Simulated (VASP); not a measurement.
# TaN (P6_3/mmc) in VASP: further runs, part 2 of 2

VASP 6.6.1. Earlier steps stand in the parts before.

## 4. Single point, PBE

INCAR reads:

```
SYSTEM = TaN
PREC     = Accurate       ! precision mode
ENCUT    = 520            ! plane-wave cutoff, eV
EDIFF    = 1E-6           ! SCF threshold, eV
ISMEAR   = 0              ! smearing method
SIGMA    = 0.1            ! smearing width, eV
LREAL    = .False.        ! projectors in reciprocal space
LASPH    = .True.         ! aspherical terms in the spheres
NELM     = 80             ! most SCF steps
ALGO     = Normal         ! electronic algorithm
ISIF     = 2              ! what is computed and relaxed
LWAVE    = .False.        ! write WAVECAR
LCHARG   = .False.        ! write CHGCAR
GGA      = PE             ! functional
NBANDS   = 24             ! bands
```

KPOINTS reads:

```
regular mesh
0
Gamma
  24 24 10
  0 0 0
```

POSCAR reads:

```
TaN
1.0
    2.9171012908      0.0000000000      0.0000000000
   -1.4585506454      2.5262838232      0.0000000000
    0.0000000000      0.0000000000      5.9148455123
Ta N
2 2
Direct
    0.0000000000      0.0000000000      0.0000000000
    0.0000000000      0.0000000000      0.5000000000
    0.3333333333      0.6666666667      0.2500000000
    0.6666666667      0.3333333333      0.7500000000
```

Potentials or basis: VASP PAW PBE potentials, release 64 (Ta_pv, N).

On the command line:

```bash
cat potpaw_PBE.64/Ta_pv/POTCAR potpaw_PBE.64/N/POTCAR > POTCAR
mpirun -np 1 vasp_std > vasp.out
```

OUTCAR:

```text
SYSTEM = TaN
   PREC = Accurate
   ENCUT = 520
   EDIFF = 1E-6
   ISMEAR = 0
   LREAL = .False.
   LASPH = .True.
   NELM = 80
   ISIF = 2
   GGA = PE

 ion  position               nearest neighbor table
   1  0.000  0.000  0.000-   3 2.24   4 2.24   3 2.24   4 2.24   4 2.24   3 2.24   2 2.96   2 2.96

   2  0.000  0.000  0.500-   3 2.24   4 2.24   3 2.24   4 2.24   4 2.24   3 2.24   1 2.96   1 2.96

   3  0.333  0.667  0.250-   1 2.24   2 2.24   1 2.24   2 2.24   1 2.24   2 2.24
   4  0.667  0.333  0.750-   1 2.24   2 2.24   1 2.24   2 2.24   1 2.24   2 2.24

  LATTYP: Found a hexagonal cell.
 ALAT       =     2.9171012908
 C/A-ratio  =     2.0276448853

  Lattice vectors:

 A1 = (   2.9171012908,   0.0000000000,   0.0000000000)
 A2 = (  -1.4585506454,   2.5262838232,   0.0000000000)
 A3 = (   0.0000000000,   0.0000000000,   5.9148455123)

Analysis of symmetry for initial positions (statically):
=====================================================================
 Subroutine PRICEL returns:
 Original cell was already a primitive cell.

 Routine SETGRP: Setting up the symmetry group for a
 hexagonal supercell.

 Subroutine GETGRP returns: Found 24 space group operations
[... 167 lines left out ...]
  ---------------------------------------------------
  free energy    TOTEN  =       -44.02850464 eV

  energy without entropy =      -44.02326075  energy(sigma->0) =      -44.02588270

 E-fermi :   8.1453     XC(G=0): -13.2869

 val. band max:        8.1355395859   @ k =   0.0417  -0.0000   0.1000
 cond. band min:       8.1479264892   @ k =   0.1667   0.1667   0.5000
 fundamental gap:      0.0123869033
 Fermi energy:         8.1453265421

 k-point     1 :       0.0000    0.0000    0.0000
  band No.  band energies     occupation
      1     -27.4602      2.00000
      2     -26.7129      2.00000
      3     -26.4583      2.00000
      4     -26.4583      2.00000
      5     -26.3976      2.00000
      6     -26.3976      2.00000
[... 637 lines left out ...]
     23      14.6072      0.00000
     24      15.9660      0.00000

 [... further k-points ...]
[... 5 lines left out ...]
  --------------------------------------------------------------------------------------
  -------------------------------------------------------------------------------------
  Total        0.2118288      0.2118288      0.1685402      0.0000000      0.0000000      0.0000000
  in kB        7.7860726      7.7860726      6.1949372      0.0000000      0.0000000      0.0000000
  external PRESSURE =       7.2556941 kB  Pullay stress =       0.0000000 kB

 VOLUME and BASIS-vectors are now :
 -----------------------------------------------------------------------------
  energy-cutoff  :      520.00
  volume of cell :       43.59
      direct lattice vectors                 reciprocal lattice vectors
     2.917101291  0.000000000  0.000000000     0.342806060  0.197919171  0.000000000
    -1.458550645  2.526283823  0.000000000     0.000000000  0.395838342  0.000000000
     0.000000000  0.000000000  5.914845512     0.000000000  0.000000000  0.169066123

 POSITION                                       TOTAL-FORCE (eV/Angst)
 -----------------------------------------------------------------------------------
      0.00000      0.00000      0.00000         0.000000      0.000000     -0.000000
      0.00000      0.00000      2.95742         0.000000      0.000000     -0.000000
     -0.00000      1.68419      1.47871        -0.000000     -0.000000     -0.000000
      1.45855      0.84209      4.43613         0.000000      0.000000      0.000000
 -----------------------------------------------------------------------------------
    total drift:                               -0.000000      0.000000      0.000000

  FREE ENERGIE OF THE ION-ELECTRON SYSTEM (eV)
  ---------------------------------------------------
  free  energy   TOTEN  =       -44.0285046421 eV

  energy  without entropy=      -44.0232607518  energy(sigma->0) =      -44.02588270
```

stdout:

```text
POSCAR found type information on POSCAR TaN
 POSCAR found :  2 types and       4 ions
 scaLAPACK will be used
 LDA part: xc-table for (Slater+PW92), standard interpolation
 POSCAR, INCAR and KPOINTS ok, starting setup
 FFT: planning ... GRIDC
 FFT: planning ... GRID_SOFT
 FFT: planning ... GRID
 WAVECAR not read
 entering main loop
```

Run time: 3.6 min. Hardware: 1 thread of Intel Xeon Platinum 8259CL at 2.50GHz (Skylake/Cascade Lake), shared host; peak memory 0.43 GiB.

Results:

- Free energy: -44.0285 eV
- Pressure: 0.7 GPa
- Band gap on the k mesh: zero (bands 16 and 17 overlap by 1.13 eV)

Stress tensor (GPa, compression positive):
```
0.78 0.00 0.00
0.00 0.78 0.00
0.00 0.00 0.62
```

Caveat: spin-orbit coupling is left out, which moves the levels of the heavy elements.

## 5. Summary

| task | potentials or basis | cell | k mesh | cutoff (eV) | gap on the mesh (eV) | pressure (GPa) |
| --- | --- | --- | --- | --- | --- | --- |
| single point | VASP PAW PBE potentials, release 64 (Ta_sv_GW, N) | a = 2.917, b = 2.917, c = 5.915 Å, angles 90.0, 90.0, 120.0°, 4 atoms | 18 × 18 × 8 | 700 | none | -0.1 |
| relaxation of shape and atoms at fixed volume | VASP PAW PBE potentials, release 64 (Ta_pv, N) | relaxed from a = 3.016, b = 3.016, c = 6.089 Å, angles 90.0, 90.0, 120.0°, 4 atoms | 18 × 18 × 8 | 600 | none | -24.9 |
| single point | VASP PAW PBE potentials, release 64 (Ta_pv, N) | a = 2.917, b = 2.917, c = 5.915 Å, angles 90.0, 90.0, 120.0°, 4 atoms | 24 × 24 × 10 | 520 | none | 0.7 |

Alike in all rows: level PBE; no spin polarisation; smearing gaussian 0.1 eV.

Caveats: spin-orbit coupling is left out, which moves the levels of the heavy elements.

Total energies depend on the potentials used, so only differences within one code and one set of settings carry meaning.
